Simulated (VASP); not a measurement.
# CoSi2 (Fm-3m) in VASP: notebook, part 2 of 2

VASP 6.6.1. The steps go on from the part before.

## Step 4: Single point, PBEsol

This run uses another cell than the first one, of 12.25 Å³/atom.

The input, INCAR:

```
  ALGO = Normal
  EDIFF = 1E-6
  ENCUT = 520
  GGA = PS
  ISIF = 2
  ISMEAR = 0
  LASPH = T
  LCHARG = F
  LREAL = F
  LWAVE = F
  NBANDS = 16
  NELM = 100
  PREC = Accurate
  SIGMA = 0.1
```

The input, KPOINTS:

```
k-points
0
Gamma
  14 14 14
```

The input, POSCAR:

```
CoSi2
1.0
    0.0000000000      2.6386078937      2.6386078937
    2.6386078937      0.0000000000      2.6386078937
    2.6386078937      2.6386078937      0.0000000000
Co Si
1 2
Direct
    0.0000000000      0.0000000000      0.0000000000
    0.2500000000      0.2500000000      0.2500000000
    0.7500000000      0.7500000000      0.7500000000
```

On the command line:

```sh
$ cat potpaw_PBE.64/Co/POTCAR potpaw_PBE.64/Si/POTCAR > POTCAR
$ mpirun -np 1 vasp_std > vasp.out
```

Run time: 47 s. Hardware: 1 thread of Intel Xeon Platinum 8488C (Sapphire Rapids), shared host; peak memory 0.19 GiB.

It converged, with:

```
Free energy            : -20.9746 eV
Pressure               : 4.1 GPa
Band gap on the k mesh : zero (an odd number of electrons rules out a gap without spin polarisation)
```

Levels at points of the mesh, in eV from the Fermi level:
| k point | band 6 | band 7 | band 8 | band 9 | band 10 | band 11 | band 12 | band 13 |
| --- | --- | --- | --- | --- | --- | --- | --- | --- |
| (0.00, 0.00, 0.00) | -2.07 | 1.22 | 3.42 | 3.42 | 3.42 | 3.59 | 3.59 | 3.59 |
| (0.50, 0.00, 0.00) | -1.77 | -1.77 | -0.50 | -0.50 | 2.78 | 3.54 | 3.54 | 4.73 |
| (0.50, 0.50, 0.00) | -2.11 | -2.11 | -2.08 | -1.45 | 1.75 | 2.88 | 8.62 | 10.03 |

Caveat: the cell stands under pressure; the PAW data sets were made with another functional, which shifts forces and pressure a little; the run has no spin polarisation. Spin polarisation is off, so any magnetic state and its effect on volume and gap are missing.

## Step 5: Single point, PBEsol

This run uses another cell than the first one, of 12.43 Å³/atom.

The input, INCAR:

```
SYSTEM = CoSi2
PREC     = Accurate       ! precision mode
ENCUT    = 520            ! plane-wave cutoff, eV
EDIFF    = 1E-6           ! SCF threshold, eV
ISMEAR   = 0              ! smearing method
SIGMA    = 0.1            ! smearing width, eV
LREAL    = .FALSE.        ! projectors in reciprocal space
LASPH    = .TRUE.         ! aspherical terms in the spheres
NELM     = 100            ! most SCF steps
ALGO     = Normal         ! electronic algorithm
ISIF     = 2              ! what is computed and relaxed
LWAVE    = .FALSE.        ! write WAVECAR
LCHARG   = .FALSE.        ! write CHGCAR
GGA      = PS             ! functional
NBANDS   = 16             ! bands
```

The input, KPOINTS:

```
Automatic mesh
0
G
  14 14 14
  0 0 0
```

The input, POSCAR:

```
CoSi2
1.0
    0.0000000000      2.6516187007      2.6516187007
    2.6516187007      0.0000000000      2.6516187007
    2.6516187007      2.6516187007      0.0000000000
Co Si
1 2
Direct
    0.0000000000      0.0000000000      0.0000000000
    0.2500000000      0.2500000000      0.2500000000
    0.7500000000      0.7500000000      0.7500000000
```

On the command line:

```sh
$ cat potpaw_PBE.64/Co/POTCAR potpaw_PBE.64/Si/POTCAR > POTCAR
$ mpirun -np 1 vasp_std > vasp.out
```

It took 45 s on 1 thread of Intel Xeon Platinum 8488C (Sapphire Rapids), shared host; peak memory 0.19 GiB.

Results (log left out):

* Free energy: -20.9836 eV
* Pressure: 1.1 GPa
* Band gap on the k mesh: zero (an odd number of electrons rules out a gap without spin polarisation)

Levels at points of the mesh, in eV from the Fermi level:
```tsv
k point	band 5	band 6	band 7	band 8	band 9	band 10	band 11	band 12	band 13	band 14
(0.00, 0.00, 0.00)	-2.02	-2.02	1.07	3.42	3.42	3.42	3.53	3.53	3.53	5.77
(0.50, 0.00, 0.00)	-2.28	-1.73	-1.73	-0.49	-0.49	2.73	3.50	3.50	4.60	10.48
(0.50, 0.50, 0.00)	-3.75	-2.07	-2.07	-2.03	-1.41	1.69	2.88	8.60	9.88	9.88
```

Caveat: the PAW data sets were made with another functional, which shifts forces and pressure a little; the run has no spin polarisation. Spin polarisation is off, so any magnetic state and its effect on volume and gap are missing.

## Step 6: Single point, PBEsol

This run uses another cell than the first one, of 12.56 Å³/atom.

The input, INCAR:

```
PREC = Accurate
ENCUT = 520
EDIFF = 1E-7
ISMEAR = 0
SIGMA = 0.1
LREAL = False
LASPH = True
NELM = 60
ALGO = Normal
ISIF = 2
LWAVE = False
LCHARG = False
GGA = PS
NBANDS = 16
```

The input, KPOINTS:

```
Automatic mesh
0
Gamma
  14 14 14
```

The input, POSCAR:

```
CoSi2
1.0
    0.0000000000      2.6607662462      2.6607662462
    2.6607662462      0.0000000000      2.6607662462
    2.6607662462      2.6607662462      0.0000000000
Co Si
1 2
Direct
    0.0000000000      0.0000000000      0.0000000000
    0.2500000000      0.2500000000      0.2500000000
    0.7500000000      0.7500000000      0.7500000000
```

Potentials or basis: VASP PAW PBE potentials, release 64 (Co, Si).

On the command line:

```sh
$ cat potpaw_PBE.64/Co/POTCAR potpaw_PBE.64/Si/POTCAR > POTCAR
$ mpirun -np 1 vasp_std > vasp.out
```

It took 46 s on 1 thread of Intel Xeon Platinum 8488C (Sapphire Rapids), shared host; peak memory 0.19 GiB.

The run converged. Its results:

* Free energy: -20.9839 eV
* Pressure: -0.9 GPa
* Band gap on the k mesh: zero (an odd number of electrons rules out a gap without spin polarisation)

Levels at points of the mesh, in eV from the Fermi level:
| k point | band 5 | band 6 | band 7 | band 8 | band 9 | band 10 | band 11 | band 12 | band 13 | band 14 |
| --- | --- | --- | --- | --- | --- | --- | --- | --- | --- | --- |
| (0.00, 0.00, 0.00) | -1.99 | -1.99 | 0.97 | 3.42 | 3.42 | 3.42 | 3.49 | 3.49 | 3.49 | 5.73 |
| (0.50, 0.00, 0.00) | -2.25 | -1.70 | -1.70 | -0.49 | -0.49 | 2.70 | 3.47 | 3.47 | 4.51 | 10.43 |
| (0.50, 0.50, 0.00) | -3.72 | -2.04 | -2.04 | -2.00 | -1.39 | 1.64 | 2.87 | 8.59 | 9.77 | 9.77 |

Caveat: the PAW data sets were made with another functional, which shifts forces and pressure a little; the run has no spin polarisation. Spin polarisation is off, so any magnetic state and its effect on volume and gap are missing.

## Step 7: Summary

```tsv
cell	gap on the mesh (eV)	pressure (GPa)
a = 3.630 Å, angles 60.0°, 3 atoms	none	25.2
a = 3.689 Å, angles 60.0°, 3 atoms	none	12.2
a = 3.732 Å, angles 60.0°, 3 atoms	none	4.1
a = 3.750 Å, angles 60.0°, 3 atoms	none	1.1
a = 3.763 Å, angles 60.0°, 3 atoms	none	-0.9
```

Alike in all rows: task single point; level PBEsol; potentials or basis VASP PAW PBE potentials, release 64 (Co, Si); no spin polarisation; k mesh 14 × 14 × 14; cutoff (eV) 520; smearing gaussian 0.1 eV.

Caveats: the PAW data sets were made with another functional, which shifts forces and pressure a little; the run has no spin polarisation; the cell stands under pressure (at least some runs).

Absolute energies hang on the potentials; compare differences alone.
